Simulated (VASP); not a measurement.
# HW12C12N in VASP: single point with PBE+D3(BJ)

Aim: the single point of HW12C12N with PBE+D3(BJ).

Everything below comes from runs of VASP 6.6.1. Logs are shortened: lines on timing, memory, paths and dates and some standing lists are left out, and cuts for length are marked.

## (1) The cell of the first run

The cell holds a slab with vacuum, 26 atoms: a = 5.699 Å, b = 5.699 Å, c = 18.996 Å, α = 90.00°, β = 90.00°, γ = 120.00°.

## (2) Single point, PBE+D3(BJ)

File INCAR:

```
SYSTEM = HW12C12N
  ALGO = Normal
  EDIFF = 1E-7
  ENCUT = 520
  GGA = PE
  ISIF = 2
  ISMEAR = 0
  IVDW = 12
  LASPH = .True.
  LCHARG = .False.
  LREAL = Auto
  LWAVE = .False.
  NBANDS = 130
  NELM = 60
  PREC = Accurate
  SIGMA = 0.1
```

File KPOINTS:

```
k-points
0
Gamma
  3 3 1
  0 0 0
```

File POSCAR:

```
HW12C12N
1.0
    5.6991000000      0.0000000000      0.0000000000
   -2.8495500000      4.9355650000      0.0000000000
    0.0000000000      0.0000000000     18.9955250000
W C N H
12 12 1 1
Direct
    0.0000000000      0.0000000000      0.0526440000
   -0.0003263246     -0.0009516797      0.2023373885
   -0.0005070265     -0.0040542755      0.3545376881
    0.0000000000      0.5000000000      0.0526440000
   -0.0003268803      0.5006221967      0.2023413639
   -0.0005100900      0.5035493438      0.3545475597
    0.5000000000      0.0000000000      0.0526440000
    0.4999985927      0.0000005573      0.2017160914
    0.5090929597      0.0045323106      0.3495597128
    0.5000000000      0.5000000000      0.0526440000
    0.4989566138      0.4994787428      0.2032263354
    0.4961552650      0.4980843512      0.3610030727
    0.3333333000      0.1666667000      0.1262984000
    0.3342967847      0.1689769061      0.2760563987
    0.3262314438      0.1272275662      0.4244320612
    0.3333333000      0.6666667000      0.1262984000
    0.3343080789      0.6653334953      0.2760569384
    0.3262379442      0.6989933146      0.4244329793
    0.8333333000      0.1666667000      0.1262984000
    0.8337883132      0.1668951382      0.2732130952
    0.8496130406      0.1747850935      0.4128991494
    0.8333333000      0.6666667000      0.1262984000
    0.8264506577      0.6632196271      0.2770771753
    0.8352627518      0.6676504503      0.4177607813
    0.3928237050      0.9464037954      0.4593084510
    0.5585225827      1.0292773633      0.4924846890
```

Potentials or basis: VASP PAW PBE potentials, release 64 (W_sv, C, N, H).

On the command line:

```console
> cat potpaw_PBE.64/W_sv/POTCAR potpaw_PBE.64/C/POTCAR potpaw_PBE.64/N/POTCAR potpaw_PBE.64/H/POTCAR > POTCAR
> mpirun -np 1 vasp_std > vasp.out
```

OUTCAR:

```text
SYSTEM = HW12C12N
   EDIFF = 1E-7
   ENCUT = 520
   GGA = PE
   ISIF = 2
   ISMEAR = 0
   IVDW = 12
   LASPH = .True.
   LREAL = Auto
   NELM = 60
   PREC = Accurate
 IVDW          = 12

 ion  position               nearest neighbor table
   1  0.000  0.000  0.053-  22 2.16  13 2.16  19 2.16   2 2.84  10 2.85   4 2.85   4 2.85  10 2.85
                             7 2.85   7 2.85
   2  1.000  0.999  0.202-  20 2.13  14 2.17  23 2.18  22 2.19  13 2.19  19 2.19   5 2.84   1 2.84
                             8 2.85  11 2.85  11 2.85   8 2.85   5 2.86   3 2.89
   3  0.999  0.996  0.355-  21 1.97  24 2.02  15 2.10  23 2.21  14 2.23  20 2.27   6 2.81   9 2.82
                            12 2.85  12 2.86   9 2.88   2 2.89   6 2.89
   4  0.000  0.500  0.053-  19 2.16  16 2.16  22 2.16   5 2.84   7 2.85   1 2.85   1 2.85   7 2.85
                            10 2.85  10 2.85
   5  1.000  0.501  0.202-  20 2.13  17 2.17  23 2.18  22 2.19  16 2.19  19 2.19   2 2.84   4 2.84
                             8 2.85  11 2.85   8 2.85  11 2.85   2 2.86   6 2.89
   6  0.999  0.504  0.355-  21 1.97  24 2.02  18 2.10  23 2.21  17 2.23  20 2.27   3 2.81   9 2.82
                            12 2.85  12 2.86   9 2.88   5 2.89   3 2.89
   7  0.500  0.000  0.053-  16 2.16  19 2.16  13 2.16   8 2.83  10 2.85   4 2.85  10 2.85   4 2.85
                             1 2.85   1 2.85
   8  0.500  0.000  0.202-  20 2.14  17 2.17  14 2.17  13 2.18  16 2.18  19 2.18   9 2.81   7 2.83
                             2 2.85   5 2.85  11 2.85  11 2.85   5 2.85   2 2.85
   9  0.509  0.005  0.350-  21 2.07  18 2.08  15 2.08  20 2.16  25 2.16  17 2.18  14 2.18   8 2.81
                             3 2.82   6 2.82  12 2.86  12 2.86   6 2.88   3 2.88
  10  0.500  0.500  0.053-  13 2.16  22 2.16  16 2.16   7 2.85   1 2.85   7 2.85   1 2.85   4 2.85
                             4 2.85  11 2.86
  11  0.499  0.499  0.203-  14 2.14  17 2.14  23 2.14  16 2.20  13 2.20  22 2.20   5 2.85   2 2.85
                             8 2.85   8 2.85   2 2.85   5 2.85  10 2.86  12 3.00
  12  0.496  0.498  0.361-  24 1.99  18 2.19  15 2.19  23 2.28  17 2.29  14 2.29   6 2.85   3 2.85
                             3 2.86   6 2.86   9 2.86   9 2.86  11 3.00
  13  0.333  0.167  0.126-  10 2.16   1 2.16   7 2.16   8 2.18   2 2.19  11 2.20
  14  0.334  0.169  0.276-  11 2.14   2 2.17   8 2.17   9 2.18   3 2.23  12 2.29
  15  0.326  0.127  0.424-  25 1.43   9 2.08   3 2.10  12 2.19
  16  0.333  0.667  0.126-   7 2.16   4 2.16  10 2.16   8 2.18   5 2.19  11 2.20
  17  0.334  0.665  0.276-  11 2.14   5 2.17   8 2.17   9 2.18   6 2.23  12 2.29
  18  0.326  0.699  0.424-  25 1.43   9 2.08   6 2.10  12 2.19
  19  0.833  0.167  0.126-   4 2.16   7 2.16   1 2.16   8 2.18   2 2.19   5 2.19
  20  0.834  0.167  0.273-   5 2.13   2 2.13   8 2.14   9 2.16   3 2.27   6 2.27
  21  0.850  0.175  0.413-   3 1.97   6 1.97   9 2.07
  22  0.833  0.667  0.126-   1 2.16  10 2.16   4 2.16   2 2.19   5 2.19  11 2.20
  23  0.826  0.663  0.277-  11 2.14   5 2.18   2 2.18   3 2.21   6 2.21  12 2.28
  24  0.835  0.668  0.418-  12 1.99   3 2.02   6 2.02
  25  0.393  0.946  0.459-  26 1.03  18 1.43  15 1.43   9 2.16
  26  0.559  0.029  0.492-  25 1.03

  LATTYP: Found a hexagonal cell.
 ALAT       =     5.6991000000
 C/A-ratio  =     3.3330745205

  Lattice vectors:

 A1 = (   5.6991000000,   0.0000000000,   0.0000000000)
 A2 = (  -2.8495500000,   4.9355650000,   0.0000000000)
 A3 = (   0.0000000000,   0.0000000000,  18.9955250000)

Analysis of symmetry for initial positions (statically):
=====================================================================
 Subroutine PRICEL returns:
 Original cell was already a primitive cell.

 Routine SETGRP: Setting up the symmetry group for a
 hexagonal supercell.

 Subroutine GETGRP returns: Found  1 space group operations
 (whereof  1 operations were pure point group operations)
 out of a pool of 24 trial point group operations.

The static configuration has the point symmetry C_1 .

Analysis of symmetry for dynamics (positions and initial velocities):
=====================================================================
 Subroutine PRICEL returns:
 Original cell was already a primitive cell.

 Routine SETGRP: Setting up the symmetry group for a
 hexagonal supercell.

 Subroutine GETGRP returns: Found  1 space group operations
 (whereof  1 operations were pure point group operations)
 out of a pool of 24 trial point group operations.

The dynamic configuration has the point symmetry C_1 .

 Subroutine INISYM returns: Found  1 space group operations
 (whereof  1 operations are pure point group operations),
 and found     1 'primitive' translations

----------------------------------------------------------------------------------------

                                     Primitive cell

  volume of cell :     534.3114

  direct lattice vectors                    reciprocal lattice vectors
     5.699100000  0.000000000  0.000000000     0.175466302  0.101305524  0.000000000
    -2.849550000  4.935565000  0.000000000     0.000000000  0.202611049  0.000000000
     0.000000000  0.000000000 18.995525000     0.000000000  0.000000000  0.052643978

  length of vectors
     5.699100000  5.699099672 18.995525000     0.202611037  0.202611049  0.052643978

  position of ions in fractional coordinates (direct lattice)
     0.000000000  0.000000000  0.052644000
     0.999673675  0.999048320  0.202337388
     0.999492973  0.995945724  0.354537688
     1.000000000  0.500000000  0.052644000
     0.999673120  0.500622197  0.202341364
     0.999489910  0.503549344  0.354547560
[... 18 lines left out ...]
     0.392823705  0.946403795  0.459308451
     0.558522583  0.029277363  0.492484689

  ion indices of the primitive-cell ions
   primitive index   ion index
                 1           1
                 2           2
                 3           3
                 4           4
                 5           5
                 6           6
[... 18 lines left out ...]
                25          25
                26          26

----------------------------------------------------------------------------------------

 KPOINTS: k-points

Automatic generation of k-mesh.
 Grid dimensions read from file:
 generate k-points for:    3    3    1

 Generating k-lattice:

  Cartesian coordinates                     Fractional coordinates (reciprocal lattice)
     0.058488767  0.033768508  0.000000000     0.333333333 -0.000000000  0.000000000
     0.000000000  0.067537016  0.000000000     0.000000000  0.333333333  0.000000000
     0.000000000  0.000000000  0.052643978     0.000000000  0.000000000  1.000000000

  Length of vectors
     0.067537012  0.067537016  0.052643978

  Shift w.r.t. Gamma in fractional coordinates (k-lattice)
     0.000000000  0.000000000  0.000000000

 Subroutine IBZKPT returns following result:
 ===========================================

 Found      5 irreducible k-points:

 Following reciprocal coordinates:
            Coordinates               Weight
  0.000000  0.000000  0.000000      1.000000
  0.333333 -0.000000  0.000000      2.000000
  0.000000  0.333333  0.000000      2.000000
 -0.333333  0.333333  0.000000      2.000000
  0.333333  0.333333  0.000000      2.000000
   k-points           NKPTS =      5   k-points in BZ     NKDIM =      5   number of bands    NBANDS=    130
   number of dos      NEDOS =    301   number of ions     NIONS =     26
   total plane-waves  NPLWV = 254016
   dimension x,y,z NGX =    42 NGY =   42 NGZ =  144
   dimension x,y,z NGXF=    84 NGYF=   84 NGZF=  288
   ions per type =              12  12   1   1
   NGX,Y,Z   is equivalent  to a cutoff of  12.25, 12.25, 12.60 a.u.
   NGXF,Y,Z  is equivalent  to a cutoff of  24.50, 24.50, 25.21 a.u.
 SYSTEM =  HW12C12N
   PREC   = accura    normal or accurate (medium, high low for compatibility)
   ISTART =      0    job   : 0-new  1-cont  2-samecut
   ICHARG =      2    charge: 1-file 2-atom 10-const
   ISPIN  =      1    spin polarized calculation?
   LNONCOLLINEAR =      F non collinear calculations
   LSORBIT =      F    spin-orbit coupling
   LASPH  =      T    aspherical Exc in radial PAW
   ENCUT  =  520.0 eV  38.22 Ry    6.18 a.u.  10.60 10.60 35.32*2*pi/ulx,y,z
   NELM   =     60;   NELMIN=  2; NELMDL= -5     # of ELM steps
   EDIFF  = 0.1E-06   stopping-criterion for ELM
   LREAL  =      T    real-space projection
   EDIFFG = 0.1E-05   stopping-criterion for IOM
   NSW    =      0    number of steps for IOM
   IBRION =     -1    ionic relax: 0-MD 1-quasi-New 2-CG
   NFREE  =      0    steps in history (QN), initial steepest desc. (CG)
   ISIF   =      2    stress and relaxation
   ISYM   =      2    0-nonsym 1-usesym 2-fastsym
   POTIM  = 0.5000    time-step for ionic-motion
   TEBEG  =    0.0;   TEEND  =   0.0 temperature during run
   PSTRESS=    0.0 pullay stress
   NELECT =     222.0000    total number of electrons
   NUPDOWN=      -1.0000    fix difference up-down
   EMIN   =  10.00;   EMAX   =-10.00  energy-range for DOS
   EFERMI =   0.00;   METHOD = LEGACY
   ISMEAR =     0;   SIGMA  =   0.10  broadening in eV -4-tet -1-fermi 0-gaus
   EFERMI_NEDOS =   21; number of points for ismear=-14 and -15
   IALGO  =     38    algorithm
   IMIX   =      4    mixing-type and parameters
     AMIX     =   0.40;   BMIX     =  1.00
     AMIX_MAG =   1.60;   BMIX_MAG =  1.00
  volume/ion in A,a.u.               =      20.55       138.68
  Fermi-wavevector in a.u.,A,eV,Ry     =   1.221596  2.308482 20.303937  1.492297
  Thomas-Fermi vector in A             =   2.356773
   LORBIT       =      0    0 simple, 1 ext, 2 COOP (PROOUT), +10 PAW based schemes
   GGA     = PE    functional components
   LHFCALC =     F    Hartree Fock is set to
   AEXX    =    0.0000 exact exchange contribution
   IVDW    =    12    specifies the selected vdW correction
   LEPSILON=     F    determine dielectric tensor
   LRPA    =     F    only Hartree local field effects (RPA)
 non-spin polarized calculation
 Gauss-broadening in eV      SIGMA  =   0.10
  energy-cutoff  :      520.00
  volume of cell :      534.31
 maximum number of plane-waves:     14406
 NGX is ok and might be reduce to    42

 number of electron     222.0000013 magnetization

 Free energy of the ion-electron system (eV)
  ---------------------------------------------------
  ext. energy  EPLUGINS =         0.00000000
  ---------------------------------------------------
  free energy    TOTEN  =      -264.77085470 eV

  energy without entropy =     -264.74201210  energy(sigma->0) =     -264.75643340

 E-fermi :   2.8375     XC(G=0):  -7.5721

 val. band max:        2.8270216118   @ k =   0.3333   0.3333   0.0000
 cond. band min:       2.8917358868   @ k =   0.0000   0.0000   0.0000
 fundamental gap:      0.0647142749
 Fermi energy:         2.8374852932

 k-point     1 :       0.0000    0.0000    0.0000
  band No.  band energies     occupation
      1     -71.2316      2.00000
      2     -71.1514      2.00000
      3     -71.0868      2.00000
      4     -71.0715      2.00000
      5     -71.0666      2.00000
      6     -71.0471      2.00000
[... 115 lines left out ...]
    122       5.5034      0.00000
    123       5.7089      0.00000

 k-point     2 :       0.3333   -0.0000    0.0000
  band No.  band energies     occupation
      1     -71.2300      2.00000
      2     -71.1339      2.00000
      3     -71.0983      2.00000
      4     -71.0715      2.00000
      5     -71.0702      2.00000
      6     -71.0478      2.00000
[... 377 lines left out ...]
      6     -71.0482      2.00000
[... 115 lines left out ...]
    122       4.9302      0.00000
    123       5.0122      0.00000
 [bands above 123 left out]

------------------------ aborting loop because EDIFF is reached ----------------------------------------

 Edisp (eV)   -8.74320

 E8    (eV) :    -4.0819

  FORCE on cell =-STRESS in cart. coord.  units (eV):
  Direction    XX          YY          ZZ          XY          YZ          ZX
  --------------------------------------------------------------------------------------
  -------------------------------------------------------------------------------------
  Total      25.00708    21.04904    -1.33193     3.42910     0.00896     0.01380
  in kB      74.98582    63.11731    -3.99389    10.28245     0.02688     0.04138
  external pressure =       44.70 kB  Pullay stress =        0.00 kB

 VOLUME and BASIS-vectors are now :
 -----------------------------------------------------------------------------
  energy-cutoff  :      520.00
  volume of cell :      534.31
      direct lattice vectors                 reciprocal lattice vectors
     5.699100000  0.000000000  0.000000000     0.175466302  0.101305524  0.000000000
    -2.849550000  4.935565000  0.000000000     0.000000000  0.202611049  0.000000000
     0.000000000  0.000000000 18.995525000     0.000000000  0.000000000  0.052643978

 POSITION                                       TOTAL-FORCE (eV/Angst)
 -----------------------------------------------------------------------------------
      0.00000      0.00000      1.00000        -0.005012     -0.003488      0.452428
      2.85040      4.93087      3.84350         0.000863     -0.002096     -0.006793
      2.85821      4.91555      6.73463         0.021966      0.012444     -0.021063
     -1.42477      2.46778      1.00000        -0.005537     -0.002516      0.452885
      4.27069      2.47085      3.84358        -0.001443      0.002446     -0.008498
      4.26130      2.48530      6.73482         0.020848      0.010725     -0.023473
[... 18 lines left out ...]
     -0.45808      4.67104      8.72481         0.056008      0.034209      0.110363
      3.09965      0.14450      9.35501        -0.030604     -0.018318     -0.007108
 -----------------------------------------------------------------------------------
    total drift:                                0.003575      0.000865      0.036329

  FREE ENERGIE OF THE ION-ELECTRON SYSTEM (eV)
  ---------------------------------------------------
  free  energy   TOTEN  =      -273.5140589566 eV

  energy  without entropy=     -273.4852163592  energy(sigma->0) =     -273.49963766
```

Wall time 12 min (1 thread of Intel Xeon 6975P-C (Granite Rapids), shared host); peak memory 0.67 GiB.

Results:

| Item | Value |
| --- | --- |
| Free energy | -273.5141 eV |
| Largest force | 0.603 eV/Å |
| Band gap on the k mesh | zero (bands 111 and 112 overlap by 0.78 eV) |
| Dispersion energy per atom | -0.336 eV |

Forces on the atoms (eV/Å):
```
W   -0.005 -0.003  0.452
W    0.001 -0.002 -0.007
W    0.022  0.012 -0.021
W   -0.006 -0.003  0.453
W   -0.001  0.002 -0.008
W    0.021  0.011 -0.023
W   -0.005 -0.003  0.365
W   -0.004 -0.002 -0.008
W    0.018  0.014 -0.085
W   -0.019 -0.011  0.602
W   -0.002 -0.001 -0.006
W   -0.021 -0.014  0.004
C   -0.054  0.082 -0.522
C   -0.004  0.003 -0.007
C   -0.063  0.053  0.036
C    0.043 -0.088 -0.522
C    0.000 -0.006 -0.007
C    0.015 -0.081  0.038
C    0.100  0.058 -0.567
C    0.003  0.001  0.020
C   -0.015 -0.007  0.096
C   -0.052 -0.031 -0.486
C   -0.010 -0.005 -0.004
C    0.013  0.005  0.104
N    0.056  0.034  0.110
H   -0.031 -0.018 -0.007
```

Caveat: the k points lie up to 0.42 Å⁻¹ apart, too coarse for converged energies and pressures of a metal; there is no dipole correction, which matters where the two faces differ; spin-orbit coupling is left out, which moves the levels of the heavy elements.

The gap in the log of VASP goes by the Fermi energy; the results here count the filled bands.